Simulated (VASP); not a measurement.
# HfB2 (P6/mmm) in VASP: single point with LDA

Aim: the single point of HfB2 with LDA.

Program: VASP 6.6.1. These are calculated values, not measurements. Logs are shortened: lines on timing, memory, paths and dates and some standing lists are left out, and cuts for length are marked.

## 1. The cell of the first run

It takes space group P6/mmm (No. 191, hexagonal). Conventional cell: a = 3.106 Å, b = 3.106 Å, c = 3.418 Å, α = 90.00°, β = 90.00°, γ = 120.00°. Within 3.5 Å of Hf (site symmetry 6/mmm) lie 12 B at 2.48 Å and 8 Hf at 3.11 to 3.42 Å. Within 2.5 Å of B (site symmetry -6m2) lie 3 B at 1.79 Å and 6 Hf at 2.48 Å.

## 2. Single point, LDA

File INCAR:

```
  ALGO = Normal
  EDIFF = 1E-6
  ENCUT = 500
  GGA = CA
  GGA_COMPAT = False
  ISIF = 2
  ISMEAR = 0
  LASPH = True
  LCHARG = True
  LELF = True
  LREAL = False
  LVHAR = True
  LWAVE = False
  NBANDS = 15
  NELM = 120
  PREC = Accurate
  SIGMA = 0.1
```

File KPOINTS:

```
k-points
0
Gamma
  9 9 6
```

File POSCAR:

```
HfB2
1.0
    3.1056259486      0.0000000000      0.0000000000
   -1.5528129743      2.6895509661      0.0000000000
    0.0000000000      0.0000000000      3.4182041221
Hf B
1 2
Direct
    0.0000000000      0.0000000000      0.0000000000
    0.3333333333      0.6666666667      0.5000000000
    0.6666666667      0.3333333333      0.5000000000
```

Potentials or basis: VASP PAW LDA potentials, release 64 (Hf_pv, B).

The run is started by

```console
cat potpaw_LDA.64/Hf_pv/POTCAR potpaw_LDA.64/B/POTCAR > POTCAR
mpirun -np 1 vasp_std > vasp.out
```

OUTCAR:

```text
EDIFF = 1E-6
   ENCUT = 500
   GGA = CA
   ISIF = 2
   ISMEAR = 0
   LASPH = True
   LREAL = False
   NELM = 120
   PREC = Accurate

 ion  position               nearest neighbor table
   1  0.000  0.000  0.000-   2 2.48   3 2.48   2 2.48   3 2.48   2 2.48   2 2.48   3 2.48   3 2.48
                             3 2.48   3 2.48   2 2.48   2 2.48
   2  0.333  0.667  0.500-   3 1.79   3 1.79   3 1.79   1 2.48   1 2.48   1 2.48   1 2.48   1 2.48
                             1 2.48
   3  0.667  0.333  0.500-   2 1.79   2 1.79   2 1.79   1 2.48   1 2.48   1 2.48   1 2.48   1 2.48
                             1 2.48

  LATTYP: Found a hexagonal cell.
 ALAT       =     3.1056259486
 C/A-ratio  =     1.1006490088

  Lattice vectors:

 A1 = (   3.1056259486,   0.0000000000,   0.0000000000)
 A2 = (  -1.5528129743,   2.6895509661,   0.0000000000)
 A3 = (   0.0000000000,   0.0000000000,   3.4182041221)

Analysis of symmetry for initial positions (statically):
=====================================================================
 Subroutine PRICEL returns:
 Original cell was already a primitive cell.

 Routine SETGRP: Setting up the symmetry group for a
 hexagonal supercell.

 Subroutine GETGRP returns: Found 24 space group operations
 (whereof 24 operations were pure point group operations)
 out of a pool of 24 trial point group operations.

The static configuration has the point symmetry D_6h.

Analysis of symmetry for dynamics (positions and initial velocities):
=====================================================================
 Subroutine PRICEL returns:
 Original cell was already a primitive cell.

 Routine SETGRP: Setting up the symmetry group for a
 hexagonal supercell.

 Subroutine GETGRP returns: Found 24 space group operations
 (whereof 24 operations were pure point group operations)
 out of a pool of 24 trial point group operations.

The dynamic configuration has the point symmetry D_6h.

 Subroutine INISYM returns: Found 24 space group operations
 (whereof 24 operations are pure point group operations),
 and found     1 'primitive' translations

----------------------------------------------------------------------------------------

                                     Primitive cell

  volume of cell :      28.5514

  direct lattice vectors                    reciprocal lattice vectors
     3.105625949  0.000000000  0.000000000     0.321996279  0.185904638  0.000000000
    -1.552812974  2.689550966  0.000000000     0.000000000  0.371809277  0.000000000
[... 101 lines left out ...]
   EFERMI =   0.00;   METHOD = LEGACY
   ISMEAR =     0;   SIGMA  =   0.10  broadening in eV -4-tet -1-fermi 0-gaus
   EFERMI_NEDOS =   21; number of points for ismear=-14 and -15
   IALGO  =     38    algorithm
   IMIX   =      4    mixing-type and parameters
     AMIX     =   0.40;   BMIX     =  1.00
     AMIX_MAG =   1.60;   BMIX_MAG =  1.00
  volume/ion in A,a.u.               =       9.52        64.22
  Fermi-wavevector in a.u.,A,eV,Ry     =   1.349706  2.550575 24.785820  1.821706
  Thomas-Fermi vector in A             =   2.477271
   LORBIT       =      0    0 simple, 1 ext, 2 COOP (PROOUT), +10 PAW based schemes
   GGA     = CA    functional components
   LHFCALC =     F    Hartree Fock is set to
   AEXX    =    0.0000 exact exchange contribution
   IVDW    =     0    specifies the selected vdW correction
   LEPSILON=     F    determine dielectric tensor
   LRPA    =     F    only Hartree local field effects (RPA)
 non-spin polarized calculation
 Gauss-broadening in eV      SIGMA  =   0.10
  energy-cutoff  :      500.00
  volume of cell :       28.55
 maximum number of plane-waves:       745
 NGX is ok and might be reduce to    24

 number of electron      16.0000000 magnetization

 Free energy of the ion-electron system (eV)
  ---------------------------------------------------
  ext. energy  EPLUGINS =         0.00000000
  ---------------------------------------------------
  free energy    TOTEN  =       -28.94468280 eV

  energy without entropy =      -28.94220890  energy(sigma->0) =      -28.94344585

 E-fermi :   8.0311     XC(G=0): -12.9090

 val. band max:        7.9810860008   @ k =   0.2222   0.2222   0.0000
 cond. band min:       8.1184299514   @ k =   0.3333   0.2222   0.0000
 fundamental gap:      0.1373439506
 Fermi energy:         8.0311497685

 k-point     1 :       0.0000    0.0000    0.0000
  band No.  band energies     occupation
      1     -22.3651      2.00000
      2     -21.8099      2.00000
      3     -21.8099      2.00000
      4      -5.7998      2.00000
      5       4.9088      2.00000
      6       4.9629      2.00000
      7       4.9629      2.00000
      8       5.3715      2.00000
      9      12.1237      0.00000
     10      12.1237      0.00000
     11      12.8595      0.00000
     12      12.8595      0.00000
     13      13.1398      0.00000
     14      13.1398      0.00000
[... 401 lines left out ...]
      2     -22.4124      2.00000
      3     -22.2629      2.00000
      4      -0.4610      2.00000
      5      -0.4610      2.00000
      6       0.6090      2.00000
      7       5.1313      2.00000
      8       5.1313      2.00000
      9      10.9061      0.00000
     10      10.9061      0.00000
     11      11.7748      0.00000
     12      17.0152      0.00000
     13      17.0152      0.00000
     14      17.0946      0.00000
     15      20.5171      0.00000

 [... further k-points ...]

------------------------ aborting loop because EDIFF is reached ----------------------------------------

  FORCE on cell =-STRESS in cart. coord.  units (eV):
  Direction    XX          YY          ZZ          XY          YZ          ZX
  --------------------------------------------------------------------------------------
  -------------------------------------------------------------------------------------
  Total        0.0631432      0.0631432      0.1878332      0.0000000      0.0000000      0.0000000
  in kB        3.5433164      3.5433164     10.5403767      0.0000000      0.0000000      0.0000000
  external PRESSURE =       5.8756699 kB  Pullay stress =       0.0000000 kB

 VOLUME and BASIS-vectors are now :
 -----------------------------------------------------------------------------
  energy-cutoff  :      500.00
  volume of cell :       28.55
      direct lattice vectors                 reciprocal lattice vectors
     3.105625949  0.000000000  0.000000000     0.321996279  0.185904638  0.000000000
    -1.552812974  2.689550966  0.000000000     0.000000000  0.371809277  0.000000000
     0.000000000  0.000000000  3.418204122     0.000000000  0.000000000  0.292551283

 POSITION                                       TOTAL-FORCE (eV/Angst)
 -----------------------------------------------------------------------------------
      0.00000      0.00000      0.00000         0.000000      0.000000     -0.000000
     -0.00000      1.79303      1.70910        -0.000000      0.000000      0.000000
      1.55281      0.89652      1.70910         0.000000     -0.000000     -0.000000
 -----------------------------------------------------------------------------------
    total drift:                               -0.000000      0.000000      0.000000

  FREE ENERGIE OF THE ION-ELECTRON SYSTEM (eV)
  ---------------------------------------------------
  free  energy   TOTEN  =       -28.9446827952 eV

  energy  without entropy=      -28.9422089044  energy(sigma->0) =      -28.94344585
```

OSZICAR:

```text
N       E                     dE             d eps       ncg     rms          rms(c)
DAV:   1     0.252605398517E+02    0.25261E+02   -0.78846E+03  1440   0.985E+02
DAV:   2    -0.300733935135E+02   -0.55334E+02   -0.51517E+02  1902   0.217E+02
DAV:   3    -0.314606859840E+02   -0.13873E+01   -0.13801E+01  1825   0.256E+01
DAV:   4    -0.314659047192E+02   -0.52187E-02   -0.52173E-02  1685   0.192E+00
DAV:   5    -0.314659355799E+02   -0.30861E-04   -0.30859E-04  1874   0.127E-01    0.570E+01
DAV:   6    -0.290688873915E+02    0.23970E+01   -0.29184E+00  1755   0.125E+01    0.417E+01
DAV:   7    -0.290141332704E+02    0.54754E-01   -0.93097E-01  1797   0.701E+00    0.122E+01
DAV:   8    -0.289490569836E+02    0.65076E-01   -0.23518E-01  1643   0.373E+00    0.169E+00
DAV:   9    -0.289449212791E+02    0.41357E-02   -0.19366E-02  1643   0.112E+00    0.463E-01
DAV:  10    -0.289446791382E+02    0.24214E-03   -0.77960E-04  1839   0.239E-01    0.253E-01
DAV:  11    -0.289446851801E+02   -0.60419E-05   -0.66554E-05  1741   0.573E-02    0.127E-01
DAV:  12    -0.289446828084E+02    0.23717E-05   -0.40382E-06  1692   0.150E-02    0.869E-03
DAV:  13    -0.289446827952E+02    0.13154E-07   -0.23632E-07   881   0.392E-03
   1 F= -.28944683E+02 E0= -.28943446E+02  d E =-.247389E-02
```

It used 9.7 s of CPU time on 1 thread of Intel(R) Xeon(R) Processor (Emerald Rapids) (shared host).

What came out:

| Quantity | Value |
| --- | --- |
| Free energy | -28.9447 eV |
| Pressure | 0.6 GPa |
| Band gap on the k mesh | zero (bands 8 and 9 overlap by 0.74 eV) |

Caveat: spin-orbit coupling is left out, which moves the levels of the heavy elements.

The gap in the log of VASP goes by the Fermi energy; the results here count the filled bands.